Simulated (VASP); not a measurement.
A run of VASP 6.6.1 is set up as follows.

The input INCAR:

```
  PREC = Accurate
  ENCUT = 1340
  EDIFF = 1E-7
  ISMEAR = 0
  SIGMA = 0.2
  LREAL = False
  LASPH = True
  NELM = 120
  ALGO = Normal
  ISIF = 3
  LWAVE = False
  LCHARG = False
  GGA = PE
  IBRION = 2
  NSW = 36
  EDIFFG = -0.08
  GGA_COMPAT = False
  NELMIN = 4
```

KPOINTS

```
regular mesh
0
Gamma
  6 6 1
```

Contents of POSCAR:

```
Li4Zr3O
1.0
    3.0547219700      0.0000000000      0.0000000000
   -1.5273609900      2.6454668300      0.0000000000
    0.0000000000      0.0000000000     16.7055107900
Li Zr O
4 3 1
Direct
    0.0000000000      0.0000000000      0.8600000000
    0.6666666700      0.3333333300      0.4370000000
    0.3333333300      0.6666666700      0.5780000000
    0.6666666700      0.3333333300      0.7190000000
    0.3333333300      0.6666666700      0.0000000000
    0.6666666700      0.3333333300      0.1470000000
    0.3333333300      0.6666666700      0.2930000000
    0.0000000000      0.0000000000      0.0730000000
```

Potentials or basis: VASP PAW PBE potentials, release 64 (Li_sv, Zr_sv, O_h).

Run with:

```bash
$ cat potpaw_PBE.64/Li_sv/POTCAR potpaw_PBE.64/Zr_sv/POTCAR potpaw_PBE.64/O_h/POTCAR > POTCAR
$ mpirun -np 1 vasp_std > vasp.out
```

Question: Predict the relaxed volume.

Answer: 19.94 Å³/atom.

Question: Estimate the space group after relaxing (to 0.1 Å).

Answer: P3m1 (No. 156).

Question: Estimate the relaxed cell.

Answer: a = 3.213 Å, b = 3.213 Å, c = 17.848 Å, α = 90.00°, β = 90.00°, γ = 120.00°.

Forces on the atoms (eV/Å):
```
Li   0.000  0.000 -0.014
Li   0.000  0.000  0.030
Li   0.000  0.000  0.056
Li   0.000  0.000 -0.057
Zr   0.000  0.000 -0.018
Zr   0.000  0.000  0.019
Zr   0.000  0.000 -0.045
O    0.000  0.000  0.030
```

Caveat: the k points lie up to 0.38 Å⁻¹ apart in the final cell; the volume moved by over 15 % at a fixed basis, so the end points are rough; the relaxation stopped at a loose force limit of 0.08 eV/Å, so its end isn't a converged minimum.

Run time: the PBE cell relaxation behind this (8 atoms in its input) took 26 min (wall time) on one MPI rank of Intel Xeon Platinum 8259CL (Skylake/Cascade Lake). The host was shared, so the time is rough.
